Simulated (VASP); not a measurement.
# NaAl2O3 (C2/m) in VASP: further runs, part 3 of 3

VASP 6.6.1. Earlier steps stand in the parts before.

## 4. Single point, PBE

This run uses another cell than the first one, of 13.94 Å³/atom.

Contents of INCAR:

```
SYSTEM = NaAl2O3
ALGO = Normal
EDIFF = 1E-6
ENCUT = 600
GGA = PE
GGA_COMPAT = .False.
ISIF = 2
ISMEAR = 0
LASPH = .True.
LCHARG = .True.
LELF = .True.
LREAL = .False.
LVHAR = .True.
LWAVE = .False.
NBANDS = 24
NELM = 120
PREC = Accurate
SIGMA = 0.1
```

Contents of KPOINTS:

```
k-points
0
Gamma
  8 8 10
  0 0 0
```

Contents of POSCAR:

```
NaAl2O3
1.0
    2.8827030725     -4.4533502759      0.1033252307
    2.8827030725      4.4533502759      0.1033252307
   -0.7331347649      0.0000000000      3.2310768596
Na Al O
1 2 3
Direct
    0.0000000000      0.0000000000      0.0000000000
    0.3579990884      0.6420009116      0.0000000000
    0.6420009116      0.3579990884      0.0000000000
    0.5000000000      0.0000000000      0.0000000000
    0.0000000000      0.5000000000      0.0000000000
    0.5000000000      0.5000000000      0.5000000000
```

Potentials or basis: VASP PAW PBE potentials, release 64 (Na_pv, Al, O).

Command:

```sh
$ cat potpaw_PBE.64/Na_pv/POTCAR potpaw_PBE.64/Al/POTCAR potpaw_PBE.64/O/POTCAR > POTCAR
$ mpirun -np 1 vasp_std > vasp.out
```

OUTCAR:

```text
SYSTEM = NaAl2O3
   EDIFF = 1E-6
   ENCUT = 600
   GGA = PE
   ISIF = 2
   ISMEAR = 0
   LASPH = .True.
   LREAL = .False.
   NELM = 120
   PREC = Accurate

 ion  position               nearest neighbor table
   1  0.000  0.000  0.000-
   2  0.358  0.642  0.000-   4 1.73   5 1.73   6 2.08   6 2.08   3 2.53
   3  0.642  0.358  0.000-   4 1.73   5 1.73   6 2.08   6 2.08   2 2.53
   4  0.500  0.000  0.000-   2 1.73   3 1.73
   5  0.000  0.500  0.000-   2 1.73   3 1.73
   6  0.500  0.500  0.500-   2 2.08   3 2.08   2 2.08   3 2.08

  LATTYP: Found a base centered monoclinic cell.
 ALAT       =     5.7691084606
 B/A-ratio  =     1.5438608257
 C/A-ratio  =     0.5743014836
 COS(beta)  =    -0.1862022034

  Lattice vectors:

 A1 = (   2.8827030725,  -4.4533502759,   0.1033252307)
 A2 = (   2.8827030725,   4.4533502759,   0.1033252307)
 A3 = (  -0.7331347649,   0.0000000000,   3.2310768596)

Analysis of symmetry for initial positions (statically):
=====================================================================
 Subroutine PRICEL returns:
[... 175 lines left out ...]
  free energy    TOTEN  =       -36.03414330 eV

  energy without entropy =      -36.03136244  energy(sigma->0) =      -36.03275287

 E-fermi :   5.8164     XC(G=0):  -9.1531

 val. band max:        5.7929945800   @ k =  -0.2500   0.5000   0.2000
 cond. band min:       5.8253284222   @ k =   0.1250  -0.0000   0.3000
 fundamental gap:      0.0323338422
 Fermi energy:         5.8163772774

 k-point     1 :       0.0000    0.0000    0.0000
  band No.  band energies     occupation
      1     -20.3745      2.00000
      2     -20.3280      2.00000
      3     -20.2904      2.00000
      4     -15.6301      2.00000
      5     -14.6684      2.00000
      6     -14.5217      2.00000
[... 637 lines left out ...]
     23      12.6790      0.00000
     24      13.9536      0.00000

 [... further k-points ...]
[... 5 lines left out ...]
  --------------------------------------------------------------------------------------
  -------------------------------------------------------------------------------------
  Total       -0.0465182     -0.1253326     -0.0894364      0.0000000      0.0000000      0.0166119
  in kB       -0.8911525     -2.4010034     -1.7133381      0.0000000      0.0000000      0.3182354
  external PRESSURE =      -1.6684980 kB  Pullay stress =       0.0000000 kB

 VOLUME and BASIS-vectors are now :
 -----------------------------------------------------------------------------
  energy-cutoff  :      600.00
  volume of cell :       83.63
      direct lattice vectors                 reciprocal lattice vectors
     2.882703073 -4.453350276  0.103325231     0.172049068 -0.112275022  0.039038116
     2.882703073  4.453350276  0.103325231     0.172049068  0.112275022  0.039038116
    -0.733134765  0.000000000  3.231076860    -0.011003768  0.000000000  0.306997573

 POSITION                                       TOTAL-FORCE (eV/Angst)
 -----------------------------------------------------------------------------------
      0.00000      0.00000      0.00000         0.000000     -0.000000     -0.000000
      2.88270      1.26476      0.10333         0.000000     -0.020342      0.000000
      2.88270     -1.26476      0.10333        -0.000000      0.020342     -0.000000
      1.44135     -2.22668      0.05166         0.000000     -0.000000     -0.000000
      1.44135      2.22668      0.05166         0.000000     -0.000000     -0.000000
      2.51614      0.00000      1.71886         0.000000      0.000000     -0.000000
 -----------------------------------------------------------------------------------
    total drift:                                0.000000      0.000000     -0.000000

  FREE ENERGIE OF THE ION-ELECTRON SYSTEM (eV)
  ---------------------------------------------------
  free  energy   TOTEN  =       -36.0341433010 eV

  energy  without entropy=      -36.0313624443  energy(sigma->0) =      -36.03275287
```

OSZICAR:

```text
N       E                     dE             d eps       ncg     rms          rms(c)
DAV:   1     0.258110151108E+03    0.25811E+03   -0.15775E+04  9040   0.139E+03
DAV:   2    -0.167898880981E+02   -0.27490E+03   -0.25149E+03 10336   0.364E+02
DAV:   3    -0.414793345633E+02   -0.24689E+02   -0.24304E+02 11552   0.107E+02
DAV:   4    -0.420204680985E+02   -0.54113E+00   -0.54053E+00 10096   0.178E+01
DAV:   5    -0.420334161626E+02   -0.12948E-01   -0.12946E-01 11976   0.270E+00    0.139E+01
DAV:   6    -0.361571121333E+02    0.58763E+01   -0.20426E+01 10784   0.447E+01    0.500E+00
DAV:   7    -0.361128549489E+02    0.44257E-01   -0.11643E+00 10008   0.644E+00    0.276E+00
DAV:   8    -0.360408920894E+02    0.71963E-01   -0.14043E-01 11952   0.328E+00    0.643E-01
DAV:   9    -0.360326211803E+02    0.82709E-02   -0.20427E-02 12024   0.137E+00    0.222E-01
DAV:  10    -0.360338498089E+02   -0.12286E-02   -0.83633E-03 10616   0.563E-01    0.185E-01
DAV:  11    -0.360341425726E+02   -0.29276E-03   -0.13137E-03 10776   0.330E-01    0.431E-02
DAV:  12    -0.360341369358E+02    0.56368E-05   -0.17580E-04 11144   0.124E-01    0.147E-02
DAV:  13    -0.360341432497E+02   -0.63139E-05   -0.64167E-05 10584   0.532E-02    0.671E-03
DAV:  14    -0.360341433010E+02   -0.51332E-07   -0.19845E-06  9864   0.116E-02
   1 F= -.36034143E+02 E0= -.36032753E+02  d E =-.278086E-02
```

stdout:

```text
POSCAR found type information on POSCAR NaAlO
 POSCAR found :  3 types and       6 ions
 scaLAPACK will be used
 LDA part: xc-table for (Slater+PW92), standard interpolation
 POSCAR, INCAR and KPOINTS ok, starting setup
 FFT: planning ... GRIDC
 FFT: planning ... GRID_SOFT
 FFT: planning ... GRID
 WAVECAR not read
 entering main loop
```

It took 5.8 min on 1 thread of Oxide Virtual Turin-like, shared host; peak memory 0.45 GiB.

Results:

```yaml
Free_energy: -36.0341 eV
Pressure: -0.2 GPa
Largest_force: 0.020 eV/Å
Band_gap_on_the_k_mesh: zero (an odd number of electrons rules out a gap without spin polarisation)
```

Forces on the atoms (eV/Å):
```
Na   0.000  0.000  0.000
Al   0.000 -0.020  0.000
Al   0.000  0.020  0.000
O    0.000  0.000  0.000
O    0.000  0.000  0.000
O    0.000  0.000  0.000
```

Caveat: an odd number of electrons without spin polarisation forces a metal; a magnetic or distorted state may lie lower.

## 5. Single point, PBE, collinear spin, ferromagnetic start

This run uses another cell than the first one, of 13.71 Å³/atom.

Contents of INCAR:

```
PREC = Accurate
ENCUT = 600
EDIFF = 1E-6
ISMEAR = 0
SIGMA = 0.1
LREAL = False
LASPH = True
NELM = 200
ALGO = Normal
ISIF = 2
LWAVE = False
LCHARG = True
ISPIN = 2
MAGMOM = 0 0 0 1 1 1
LORBIT = 11
GGA = PE
LELF = True
LVHAR = True
NBANDS = 28
GGA_COMPAT = False
```

Contents of KPOINTS:

```
regular mesh
0
Gamma
  4 4 6
```

Contents of POSCAR:

```
NaAl2O3
1.0
    2.8809987618     -4.4737606479      0.0000000000
    2.8809987618      4.4737606479      0.0000000000
   -0.8471099438      0.0000000000      3.1919221028
Na Al O
1 2 3
Direct
    0.0000000000      0.0000000000      0.0000000000
    0.3580187135      0.6419812865      0.0000000000
    0.6419812865      0.3580187135      0.0000000000
    0.5000000000      0.0000000000      0.0000000000
    0.0000000000      0.5000000000      0.0000000000
    0.5000000000      0.5000000000      0.5000000000
```

Command:

```sh
$ cat potpaw_PBE.64/Na_pv/POTCAR potpaw_PBE.64/Al/POTCAR potpaw_PBE.64/O/POTCAR > POTCAR
$ mpirun -np 1 vasp_std > vasp.out
```

Wall time 4 min (1 thread of Oxide Virtual Turin-like, shared host); peak memory 0.33 GiB.

It converged, with:

| Quantity | Value |
| --- | --- |
| Free energy | -36.0477 eV |
| Pressure | -0.1 GPa |
| Largest force | 0.017 eV/Å |
| Net moment | 0.00 μB per cell |
| Valence electrons inside the program's atomic spheres | Na 6.03; Al 0.76; O 5.13, 4.99 (each value once) |

Forces on the atoms (eV/Å):
```
Na   0.000  0.000  0.000
Al   0.000 -0.017  0.000
Al   0.000  0.017  0.000
O    0.000  0.000  0.000
O    0.000  0.000  0.000
O    0.000  0.000  0.000
```

Stress tensor (GPa, compression positive):
```
-0.05  0.00  0.24
 0.00 -0.26  0.00
 0.24  0.00  0.00
```

Levels at points of the mesh, in eV from the Fermi level:
Spin up:
```csv
k point,band 13,band 14,band 15,band 16,band 17,band 18
"(0.00, 0.00, 0.00)",-4.82,-4.37,-4.23,-2.98,0.61,2.35
"(0.50, 0.00, 0.00)",-5.13,-4.74,-4.47,-1.68,0.70,2.56
"(0.50, 0.50, 0.00)",-4.92,-4.70,-4.61,-1.00,1.40,1.92
"(0.00, 0.00, 0.50)",-5.63,-5.41,-4.80,1.75,1.84,3.60
"(0.50, 0.00, 0.50)",-5.68,-5.50,-4.75,1.48,1.89,3.05
"(0.50, 0.50, 0.50)",-5.24,-4.58,-4.56,0.42,2.03,2.44
```
Spin down:
| k point | band 12 | band 13 | band 14 | band 15 | band 16 | band 17 | band 18 | band 19 |
| --- | --- | --- | --- | --- | --- | --- | --- | --- |
| (0.00, 0.00, 0.00) | -5.71 | -4.82 | -4.37 | -4.23 | -2.98 | 0.61 | 2.35 | 3.81 |
| (0.50, 0.00, 0.00) | -5.88 | -5.13 | -4.74 | -4.47 | -1.68 | 0.70 | 2.56 | 4.07 |
| (0.50, 0.50, 0.00) | -6.18 | -4.92 | -4.70 | -4.61 | -1.00 | 1.40 | 1.92 | 2.51 |
| (0.00, 0.00, 0.50) | -6.03 | -5.63 | -5.41 | -4.80 | 1.75 | 1.84 | 3.60 | 4.34 |
| (0.50, 0.00, 0.50) | -5.99 | -5.68 | -5.50 | -4.75 | 1.48 | 1.89 | 3.05 | 3.76 |
| (0.50, 0.50, 0.50) | -5.70 | -5.24 | -4.58 | -4.56 | 0.42 | 2.03 | 2.44 | 3.09 |

## 6. Summary

```csv
spin,cell,k mesh,gap on the mesh (eV),pressure (GPa),moment (μB),largest force (eV/Å)
off,"a = 5.479, b = 5.479, c = 2.994 Å, angles 104.4, 104.4, 115.1°, 6 atoms, atomic positions A",4 × 4 × 6,none,1.8,-,0.10
"collinear, ferromagnetic start","a = 5.479, b = 5.479, c = 2.994 Å, angles 104.4, 104.4, 115.1°, 6 atoms, atomic positions A",4 × 4 × 6,none,1.8,0.10,0.10
off,"a = 5.306, b = 5.306, c = 3.313 Å, angles 95.8, 95.8, 114.1°, 6 atoms, atomic positions B",8 × 8 × 10,none,-0.2,-,0.02
"collinear, ferromagnetic start","a = 5.321, b = 5.321, c = 3.302 Å, angles 98.0, 98.0, 114.4°, 6 atoms, atomic positions B",4 × 4 × 6,none,-0.1,0.00,0.02
```

Alike in all rows: task single point; level PBE; potentials or basis VASP PAW PBE potentials, release 64 (Na_pv, Al, O); cutoff (eV) 600; smearing gaussian 0.1 eV.

Caveats: some runs use coarse meshes; an odd number of electrons without spin polarisation forces a metal (at least some runs); a magnetic or distorted state may lie lower (at least some runs).

Total energies depend on the potentials used, so only differences within one code and one set of settings carry meaning.

The gap in the log of VASP goes by the Fermi energy; the results here count the filled bands.